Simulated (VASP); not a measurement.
Write the native input for VASP 6.6.1 that does the following.

* Task: single point
* Functional: PBE
* Dispersion: D3(BJ)
* Potentials or basis: VASP PAW PBE potentials, release 64 (O_h)
* Cutoff: 910 eV
* k mesh: 1 × 1 × 1
* Occupations: fermi-dirac, width 0.05 eV
* Spin: collinear spin, ferromagnetic start
* Starting moments: [1.0, 1.0, 1.0, 1.0, 1.0, 1.0, 1.0, 1.0, 1.0, 1.0, 1.0, 1.0, 1.0, 1.0, 1.0, 1.0, 1.0, 1.0, 1.0, 1.0, 1.0, 1.0, 1.0, 1.0] μB
* Dipole correction: no
* Further INCAR settings: LREAL = Auto; ALGO = Normal; EDIFF = 1e-06; NBANDS = 94

The structure of O lies in POSCAR:

```
O
1.0
    8.2621490000      0.0000000000      0.0000000000
    0.0000000000      8.2621490000      0.0000000000
    0.0000000000      0.0000000000      8.2621490000
O
24
Direct
   -0.1128277885      1.0207997943      0.1557948180
   -0.0595002583      0.8817802729      0.1439213938
    0.6885133638      0.3355180353      0.5656276593
    0.7848926472      0.2757151923      0.6599977802
    0.5703842911      0.9656567559      0.5651435238
    0.6478338747      0.9995583474      0.4460945935
    0.1638193647      0.5308183137      0.6962232223
    0.1268072023      0.5006324626      0.5543957147
    0.9379157892      0.7330054203      0.4329261068
    0.8544387181      0.6178416778      0.3936385074
    0.3215507249      0.7144267188      0.3256658770
    0.4434802616      0.6777413479      0.2530818556
    0.5867480724      0.3962528393      0.1646544985
    0.7172104981      0.3288127580      0.1825069967
    0.3701942437      0.3142160714      0.8792385613
    0.2625103953      0.2199790878      0.8575492889
    0.0586167110      0.3898138366      0.1069818518
    0.0166179525      0.4897515162      0.0062090384
    0.6372192029     -0.0355839625     -0.1264077905
    0.5691739522     -0.0295685783      0.0011135118
    0.2018119015      0.0748110449      0.4700229928
    0.2455414445      0.1557343011      0.3571709975
    0.7176341167      0.5774526700      0.8148485340
    0.6069123178      0.6182531930      0.7336468999
```

The input as run:

INCAR

```
PREC     = Accurate       # precision mode
ENCUT    = 910            # plane-wave cutoff, eV
EDIFF    = 1E-6           # SCF threshold, eV
ISMEAR   = -1             # smearing method
SIGMA    = 0.05           # smearing width, eV
LREAL    = Auto         
LASPH    = T              # aspherical terms in the spheres
NELM     = 200            # most SCF steps
ALGO     = Normal         # electronic algorithm
ISIF     = 2              # what is computed and relaxed
LWAVE    = F              # write WAVECAR
LCHARG   = T              # write CHGCAR
ISPIN    = 2              # spin polarisation
MAGMOM   = 1 1 1 1 1 1 1 1 1 1 1 1 1 1 1 1 1 1 1 1 1 1 1 1 # initial moments
LORBIT   = 11             # projections on sites
GGA      = PE             # functional
IVDW     = 12             # dispersion correction
LELF     = T              # ELF
LVHAR    = T            
NBANDS   = 94             # bands
GGA_COMPAT= F
```

KPOINTS

```
Automatic mesh
0
Gamma
  1 1 1
```

Potentials or basis: VASP PAW PBE potentials, release 64 (O_h).

Launch:

```bash
$ cat potpaw_PBE.64/O_h/POTCAR > POTCAR
$ mpirun -np 1 vasp_gam > vasp.out
```

Results of the run:

| Quantity | Value |
| --- | --- |
| Pressure | 0.8 GPa |
| Largest force | 2.860 eV/Å |
| Net moment | 24.00 μB per cell |
| Site moments | O +0.62, +0.63 (each value once) μB |
| Valence electrons inside the program's atomic spheres | O 3.30, 3.31, 3.32, 3.33, 3.34 (each value once) |
| Dispersion energy per atom | -0.032 eV |

Caveat: the k points lie up to 0.76 Å⁻¹ apart; the cutoff is under 1.25 times the usual one of these potentials, so pressure, stress and relaxed cells hold a basis-set (Pulay) error; the atoms stand as in a frame of molecular dynamics.

It took 6.4 min on 1 thread of Intel(R) Xeon(R) Platinum 8375C CPU @ 2.90GHz (Ice Lake) (shared host), peak memory 1.3 GiB.
